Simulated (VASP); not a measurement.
The system is Zr3W.

```xyz
4
Lattice="4.4471 0.0000 0.0000 -2.2236 3.8513 0.0000 0.0000 0.0000 4.5859" Properties=species:S:1:pos:R:3 pbc="T T T"
Zr    0.0000    2.5675    2.2929
Zr    2.2236    1.2838    2.2929
Zr    0.0000    0.0000    0.0000
W     0.0000    0.0000    2.2929
```

The cell was generated, and may not be a known phase.

```yaml
Program: VASP 6.6.1
Task: relaxation of cell and atoms
Functional: PBE
Potentials_or_basis: VASP PAW PBE potentials, release 64 (Zr_sv, W_sv)
Cutoff: 500 eV
k_mesh: 5 × 5 × 4
Occupations: gaussian, width 0.2 eV
Spin: no spin polarisation
```

At the start: pressure 48.3 GPa; volume 19.64 Å³/atom.

Q: Where does the relaxation end?

A: Over 6 steps the energy falls by 850.8 meV/atom and the volume is 26.83 Å³/atom (+36.6 %); space group P6/mmm (No. 191, to 0.1 Å) before and after.

The path:
| step | energy change (eV) | largest force (eV/Å) | pressure (GPa) | volume (Å³) |
| --- | --- | --- | --- | --- |
| 1 | 0.0000 | 0.0000 | 48.29 | 78.54 |
| 2 | 1.0564 | 0.0000 | -16.80 | 166.85 |
| 3 | -3.3734 | 0.0000 | -2.39 | 110.45 |
| 4 | -3.3951 | 0.0000 | -0.69 | 108.18 |
| 5 | -3.3969 | 0.0000 | -0.02 | 107.34 |
| 6 | -3.4033 | 0.0000 | -0.13 | 107.31 |

Final structure:
```cif
data_structure
_symmetry_space_group_name_H-M 'P 1'
_symmetry_Int_Tables_number 1
_cell_length_a 4.9693
_cell_length_b 4.9693
_cell_length_c 5.0180
_cell_angle_alpha 90.000
_cell_angle_beta 90.000
_cell_angle_gamma 120.000
_cell_volume 107.31
loop_
_atom_site_label
_atom_site_type_symbol
_atom_site_fract_x
_atom_site_fract_y
_atom_site_fract_z
_atom_site_occupancy
Zr1 Zr 0.33333 0.66667 0.50000 1
Zr2 Zr 0.66667 0.33333 0.50000 1
Zr3 Zr 0.00000 0.00000 0.00000 1
W1 W 0.00000 0.00000 0.50000 1
```

Caveat: the volume moved by over 15 % at a fixed basis, so the end points are rough.

Run time: the PBE cell relaxation behind this (4 atoms in its input) took 2.8 min (wall time) on one MPI rank of Intel Xeon 8259CL. The command was `mpirun -np 1 vasp_std > vasp.out`. The host was shared with other jobs, which can slow a run.
